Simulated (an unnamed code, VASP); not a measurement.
**HgSe: VASP beside the unnamed code**

INCAR

```
  PREC = Accurate
  ENCUT = 500
  EDIFF = 1E-6
  ISMEAR = 0
  SIGMA = 0.05
  LREAL = False
  LASPH = True
  NELM = 200
  ALGO = Normal
  ISIF = 2
  LWAVE = False
  LCHARG = True
  LNONCOLLINEAR = True
  MAGMOM = 0 0 0 0 0 0
  LORBIT = 11
  LSORBIT = True
  GGA_COMPAT = False
  LORBMOM = True
  GGA = PE
  LVHAR = True
  NBANDS = 30
```

The input KPOINTS:

```
regular mesh
0
Gamma
  10 10 10
```

Contents of POSCAR:

```
HgSe
1.0
    0.0000000000      3.1182044413      3.1182044413
    3.1182044413      0.0000000000      3.1182044413
    3.1182044413      3.1182044413      0.0000000000
Hg Se
1 1
Direct
    0.0032069738      0.0032069738     -0.0032069738
    0.7500000000      0.7500000000      0.7500000000
```

Input for the unnamed code:

```yaml
crystal:
  lattice:
    - [0.0, 3.1182044413, 3.1182044413]
    - [3.1182044413, 0.0, 3.1182044413]
    - [3.1182044413, 3.1182044413, 0.0]
  atoms:
    - { symbol: Hg, position: [0.0032069738, 0.0032069738, -0.0032069738] }
    - { symbol: Se, position: [0.75, 0.75, 0.75] }
basis:
  ecutwfc: 420
  ecutrho_ratio: 4
kpoints:
  mp_grid: { grid: [10, 10, 10] }
hamiltonian:
  xc: pbe
scf:
  occupations: { method: gaussian, width: 0.05 }
output:
  forces: true
  stress: true
  eigenvalues: true
  populations: true
  write_density: true
  write_potential: true
  elf: true
  volumetric_format: npy
magnetization:
  noncollinear: true
  spin_orbit: true
```

Alike in both runs: task single point; functional PBE; k mesh 10 × 10 × 10; occupations gaussian, width 0.05 eV; non-collinear spin, spin-orbit coupling.

|  | VASP | unnamed code |
| --- | --- | --- |
| version | VASP 6.6.1 | unnamed code |
| potentials or method | VASP PAW PBE potentials, release 64 (Hg, Se) | plane waves, PAW |
| plane-wave cutoff (eV) | 500 | 420 |
| valence electrons in the cell | 18 | 36 |

The unnamed code gave:

| Property | Result |
| --- | --- |
| pressure (GPa) | 0.0 |
| traceless stress, the component that is largest in VASP (GPa) | -0.19 |
| rms of the force components (eV/Å) | 0.030 |

Estimate VASP's values.

pressure (GPa): 0.4; traceless stress, the component that is largest in VASP (GPa): -0.20; rms of the force components (eV/Å): 0.032.

Atom by atom the forces differ by 0.002 eV/Å (rms over components). VASP's potentials hold 18 valence electrons a cell and the unnamed code's 36, so a difference there can come from the potentials and not from the codes.

How long it took:

|  | VASP | unnamed code |
| --- | --- | --- |
| wall time | not given | 32 s |
| run on | 1 core | 4 threads |
| processor | Intel Xeon 6975P-C (Granite Rapids) | Arm Neoverse V2 |
| launch command | `mpirun -np 1 vasp_ncl > vasp.out` | `dft run input.yaml --threads 4 --pin off --max-ram 7168MiB --backend cpu --events-out ev --progress --plain --runs-dir out` |

Each run was timed once on a shared host, so it is rough. A run may also have computed things that aren't shown. The unnamed code was a development build.
